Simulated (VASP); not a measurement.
# SbPd in VASP: notebook, part 2 of 2

VASP 6.6.1. The steps go on from the part before.

### 3 Single point, PBE

This run uses another cell than the first one.

Input file INCAR:

```
SYSTEM = SbPd
PREC     = Accurate       ! precision mode
ENCUT    = 400            ! plane-wave cutoff, eV
EDIFF    = 1E-6           ! SCF threshold, eV
ISMEAR   = 0              ! smearing method
SIGMA    = 0.1            ! smearing width, eV
LREAL    = .FALSE.        ! projectors in reciprocal space
LASPH    = .TRUE.         ! aspherical terms in the spheres
NELM     = 120            ! most SCF steps
ALGO     = Normal         ! electronic algorithm
ISIF     = 2              ! what is computed and relaxed
LWAVE    = .FALSE.        ! write WAVECAR
LCHARG   = .FALSE.        ! write CHGCAR
LDIPOL   = .TRUE.       
IDIPOL   = 3            
DIPOL    = 0.5 0.5 0.294
GGA      = PE             ! functional
NBANDS   = 14             ! bands
GGA_COMPAT= .FALSE.      
NELMDL   = -8
```

Input file KPOINTS:

```
regular mesh
0
G
  6 6 1
  0 0 0
```

Input file POSCAR:

```
SbPd
1.0
    3.7304137010      0.0000000000      0.0000000000
    0.0000000000      3.7304137010      0.0000000000
    0.0000000000      0.0000000000     23.8000000000
Sb Pd
1 1
Direct
    0.0000000000      0.0000000000      0.2941176471
    0.5000000000      0.5000000000      0.2941176471
```

Potentials or basis: VASP PAW PBE potentials, release 64 (Sb, Pd).

On the command line:

```
$ cat potpaw_PBE.64/Sb/POTCAR potpaw_PBE.64/Pd/POTCAR > POTCAR
$ mpirun -np 1 vasp_std > vasp.out
```

OUTCAR:

```text
SYSTEM = SbPd
   PREC = Accurate
   ENCUT = 400
   EDIFF = 1E-6
   ISMEAR = 0
   LREAL = .FALSE.
   LASPH = .TRUE.
   NELM = 120
   ISIF = 2
   GGA = PE
   NELMDL = -8

 ion  position               nearest neighbor table
   1  0.000  0.000  0.294-   2 2.64   2 2.64   2 2.64   2 2.64
   2  0.500  0.500  0.294-   1 2.64   1 2.64   1 2.64   1 2.64

  LATTYP: Found a simple tetragonal cell.
 ALAT       =     3.7304137010
 C/A-ratio  =     6.3799894349

  Lattice vectors:

 A1 = (   3.7304137010,   0.0000000000,   0.0000000000)
 A2 = (   0.0000000000,   3.7304137010,   0.0000000000)
 A3 = (   0.0000000000,   0.0000000000,  23.8000000000)

Analysis of symmetry for initial positions (statically):
=====================================================================
 Subroutine PRICEL returns:
 Original cell was already a primitive cell.

 Routine SETGRP: Setting up the symmetry group for a
 simple tetragonal supercell.

 Subroutine GETGRP returns: Found 16 space group operations
 (whereof  8 operations were pure point group operations)
 out of a pool of 16 trial point group operations.

The static configuration has the point symmetry C_4v.
 The point group associated with its full space group is D_4h.

Analysis of symmetry for dynamics (positions and initial velocities):
=====================================================================
 Subroutine PRICEL returns:
 Original cell was already a primitive cell.

 Routine SETGRP: Setting up the symmetry group for a
 simple tetragonal supercell.

 Subroutine GETGRP returns: Found 16 space group operations
 (whereof  8 operations were pure point group operations)
 out of a pool of 16 trial point group operations.

The dynamic configuration has the point symmetry C_4v.
 The point group associated with its full space group is D_4h.

 Subroutine INISYM returns: Found 16 space group operations
 (whereof  8 operations are pure point group operations),
 and found     1 'primitive' translations

----------------------------------------------------------------------------------------

                                     Primitive cell
[... 117 lines left out ...]

 dipolmoment           0.000000      0.000000      0.000001 electrons x Angstroem

 Free energy of the ion-electron system (eV)
  ---------------------------------------------------
  ext. energy  EPLUGINS =         0.00000000
  ---------------------------------------------------
  free energy    TOTEN  =        -8.64040960 eV

  energy without entropy =       -8.61651034  energy(sigma->0) =       -8.62845997

 E-fermi :  -2.9750     XC(G=0):  -2.0439

 val. band max:       -2.9910707354   @ k =   0.1667   0.1667   0.0000
 cond. band min:      -2.9426064092   @ k =   0.1667   0.1667   0.0000
 fundamental gap:      0.0484643263
 Fermi energy:        -2.9749989070

 k-point     1 :       0.0000    0.0000    0.0000
  band No.  band energies     occupation
      1     -13.6888      2.00000
      2      -6.6403      2.00000
      3      -6.0421      2.00000
      4      -5.3111      2.00000
      5      -5.3111      2.00000
      6      -5.1307      2.00000
      7      -5.1124      2.00000
      8      -2.4272      0.00000
      9      -2.4272      0.00000
     10       0.7171      0.00000
     11       1.4443      0.00000
     12       1.7376      0.00000
     13       1.9706      0.00000
     14       2.4389      0.00000
[... 139 lines left out ...]
      1     -12.1654      2.00000
      2      -6.0426      2.00000
      3      -6.0426      2.00000
      4      -5.6929      2.00000
      5      -5.6929      2.00000
      6      -5.2978      2.00000
      7      -5.1485      2.00000
      8      -3.8639      2.00000
      9      -2.7709      0.00389
     10      -1.7005      0.00000
     11       2.8842      0.00000
     12       3.9786      0.00000
     13       3.9786      0.00000
     14       5.4936      0.00000

------------------------ aborting loop because EDIFF is reached ----------------------------------------

 vacuum level on the upper side and lower side of the slab       (xc-potential included)        -0.007        -0.007

  FORCE on cell =-STRESS in cart. coord.  units (eV):
  Direction    XX          YY          ZZ          XY          YZ          ZX
  --------------------------------------------------------------------------------------
  -------------------------------------------------------------------------------------
  Total        0.1225513      0.1225513     -0.0525064      0.0000000      0.0000000     -0.0000000
  in kB        0.5928399      0.5928399     -0.2539990      0.0000000      0.0000000     -0.0000000
  external PRESSURE =       0.3105602 kB  Pullay stress =       0.0000000 kB

 VOLUME and BASIS-vectors are now :
 -----------------------------------------------------------------------------
  energy-cutoff  :      400.00
  volume of cell :      331.20
      direct lattice vectors                 reciprocal lattice vectors
     3.730413701  0.000000000  0.000000000     0.268066783  0.000000000  0.000000000
     0.000000000  3.730413701  0.000000000     0.000000000  0.268066783  0.000000000
     0.000000000  0.000000000 23.800000000     0.000000000  0.000000000  0.042016807

 POSITION                                       TOTAL-FORCE (eV/Angst)
 -----------------------------------------------------------------------------------
      0.00000      0.00000      7.00000         0.000000      0.000000      0.000000
      1.86521      1.86521      7.00000        -0.000000     -0.000000     -0.000000
 -----------------------------------------------------------------------------------
    total drift:                                0.000000      0.000000      0.000066

  FREE ENERGIE OF THE ION-ELECTRON SYSTEM (eV)
  ---------------------------------------------------
  free  energy   TOTEN  =        -8.6404095991 eV

  energy  without entropy=       -8.6165103409  energy(sigma->0) =       -8.62845997

 vacuum level on the upper side and lower side of the slab         1.724         1.724
```

OSZICAR:

```text
N       E                     dE             d eps       ncg     rms          rms(c)
DAV:   1     0.945221479747E+02    0.94522E+02   -0.34315E+03   280   0.556E+02
DAV:   2    -0.697065133006E+00   -0.95219E+02   -0.85852E+02   494   0.117E+02
DAV:   3    -0.872197749671E+01   -0.80249E+01   -0.78163E+01   352   0.451E+01
[... 15 lines left out ...]
DAV:  19    -0.864036700068E+01   -0.81139E-04   -0.37857E-06   286   0.529E-03    0.982E-04
DAV:  20    -0.864039298943E+01   -0.25989E-04   -0.85469E-07   304   0.243E-03    0.564E-04
DAV:  21    -0.864040539378E+01   -0.12404E-04   -0.52612E-07   298   0.168E-03    0.309E-04
DAV:  22    -0.864040872578E+01   -0.33320E-05   -0.91574E-08   236   0.782E-04    0.640E-05
DAV:  23    -0.864040959911E+01   -0.87332E-06   -0.37911E-08   212   0.400E-04
   1 F= -.86404096E+01 E0= -.86284600E+01  d E =-.238993E-01
```

Run time: 54 s. Hardware: 1 thread of Intel Xeon 8259CL, shared host; peak memory 0.29 GiB.

What came out:

```
Free energy            : -8.6404 eV
Band gap on the k mesh : zero (an odd number of electrons rules out a gap without spin polarisation)
```

Caveat: spin-orbit coupling is left out, which moves the levels of the heavy elements; an odd number of electrons without spin polarisation forces a metal; a magnetic or distorted state may lie lower.

### 4 Single point, PBE

This run uses another cell than the first one.

Input file INCAR:

```
PREC = Accurate ; ENCUT = 400
EDIFF = 1E-6 ; ISMEAR = 0
SIGMA = 0.1 ; LREAL = False
LASPH = True ; NELM = 120
ALGO = Normal ; ISIF = 2
LWAVE = False ; LCHARG = False
LDIPOL = True ; IDIPOL = 3
DIPOL = 0.5 0.5 0.294 ; GGA = PE
NBANDS = 14 ; GGA_COMPAT = False
NELMDL = -8
```

Input file KPOINTS:

```
Automatic mesh
0
Gamma
  6 6 1
```

Input file POSCAR:

```
SbPd
1.0
    3.7414376572      0.0000000000      0.0000000000
    0.0000000000      3.7414376572      0.0000000000
    0.0000000000      0.0000000000     23.8000000000
Sb Pd
1 1
Direct
    0.0000000000      0.0000000000      0.2941176471
    0.5000000000      0.5000000000      0.2941176471
```

Potentials or basis: VASP PAW PBE potentials, release 64 (Sb, Pd).

On the command line:

```
$ cat potpaw_PBE.64/Sb/POTCAR potpaw_PBE.64/Pd/POTCAR > POTCAR
$ mpirun -np 1 vasp_std > vasp.out
```

OUTCAR:

```text
PREC = Accurate
   ENCUT = 400
   EDIFF = 1E-6
   ISMEAR = 0
   LREAL = False
   LASPH = True
   NELM = 120
   ISIF = 2
   GGA = PE
   NELMDL = -8

 ion  position               nearest neighbor table
   1  0.000  0.000  0.294-   2 2.65   2 2.65   2 2.65   2 2.65
   2  0.500  0.500  0.294-   1 2.65   1 2.65   1 2.65   1 2.65

  LATTYP: Found a simple tetragonal cell.
 ALAT       =     3.7414376572
 C/A-ratio  =     6.3611911197

  Lattice vectors:

 A1 = (   3.7414376572,   0.0000000000,   0.0000000000)
 A2 = (   0.0000000000,   3.7414376572,   0.0000000000)
[... 348 lines left out ...]
  FORCE on cell =-STRESS in cart. coord.  units (eV):
  Direction    XX          YY          ZZ          XY          YZ          ZX
  --------------------------------------------------------------------------------------
  -------------------------------------------------------------------------------------
  Total       -0.1406760     -0.1406760     -0.0524189      0.0000000      0.0000000      0.0000000
  in kB       -0.6765139     -0.6765139     -0.2520837      0.0000000      0.0000000      0.0000000
  external PRESSURE =      -0.5350371 kB  Pullay stress =       0.0000000 kB

 VOLUME and BASIS-vectors are now :
 -----------------------------------------------------------------------------
  energy-cutoff  :      400.00
  volume of cell :      333.16
      direct lattice vectors                 reciprocal lattice vectors
     3.741437657  0.000000000  0.000000000     0.267276938  0.000000000  0.000000000
     0.000000000  3.741437657  0.000000000     0.000000000  0.267276938  0.000000000
     0.000000000  0.000000000 23.800000000     0.000000000  0.000000000  0.042016807

 POSITION                                       TOTAL-FORCE (eV/Angst)
 -----------------------------------------------------------------------------------
      0.00000      0.00000      7.00000        -0.000000      0.000000     -0.000000
      1.87072      1.87072      7.00000         0.000000      0.000000      0.000000
 -----------------------------------------------------------------------------------
    total drift:                                0.000000     -0.000000      0.000065

  FREE ENERGIE OF THE ION-ELECTRON SYSTEM (eV)
  ---------------------------------------------------
  free  energy   TOTEN  =        -8.6406357157 eV

  energy  without entropy=       -8.6169599779  energy(sigma->0) =       -8.62879785

 vacuum level on the upper side and lower side of the slab         1.713         1.713
```

stdout:

```text
POSCAR found type information on POSCAR SbPd
 POSCAR found :  2 types and       2 ions
 scaLAPACK will be used
 LDA part: xc-table for (Slater+PW92), standard interpolation
 POSCAR, INCAR and KPOINTS ok, starting setup
 FFT: planning ... GRIDC
 FFT: planning ... GRID_SOFT
 FFT: planning ... GRID
 WAVECAR not read
 entering main loop
```

Wall time 46 s (1 thread of Intel Xeon 8259CL, shared host); peak memory 0.29 GiB.

Results:

```
Free energy            : -8.6406 eV
Band gap on the k mesh : zero (an odd number of electrons rules out a gap without spin polarisation)
```

Levels at points of the mesh, in eV from the Fermi level:
| k point | band 4 | band 5 | band 6 | band 7 | band 8 | band 9 | band 10 | band 11 |
| --- | --- | --- | --- | --- | --- | --- | --- | --- |
| (0.00, 0.00, 0.00) | -2.31 | -2.31 | -2.13 | -2.11 | 0.54 | 0.54 | 3.68 | 4.42 |
| (0.50, 0.00, 0.00) | -3.44 | -2.37 | -2.28 | -1.53 | 0.81 | 3.04 | 4.75 | 5.88 |
| (0.50, 0.50, 0.00) | -2.68 | -2.68 | -2.29 | -2.15 | -0.90 | 0.20 | 1.27 | 5.85 |

Caveat: spin-orbit coupling is left out, which moves the levels of the heavy elements; an odd number of electrons without spin polarisation forces a metal; a magnetic or distorted state may lie lower.

### 5 Overview

| cell | k mesh | gap on the mesh (eV) |
| --- | --- | --- |
| a = 4.419, b = 4.419, c = 14.000 Å, 2 atoms | 4 × 4 × 1 | none |
| a = 3.730, b = 3.730, c = 23.800 Å, 2 atoms | 6 × 6 × 1 | none |
| a = 3.741, b = 3.741, c = 23.800 Å, 2 atoms | 6 × 6 × 1 | none |

Alike in all rows: task single point; level PBE; potentials or basis VASP PAW PBE potentials, release 64 (Sb, Pd); no spin polarisation; cutoff (eV) 400; smearing gaussian 0.1 eV.

Caveats: spin-orbit coupling is left out, which moves the levels of the heavy elements; an odd number of electrons without spin polarisation forces a metal; a magnetic or distorted state may lie lower.

Absolute energies hang on the potentials; compare differences alone.

The gap in the log of VASP goes by the Fermi energy; the results here count the filled bands.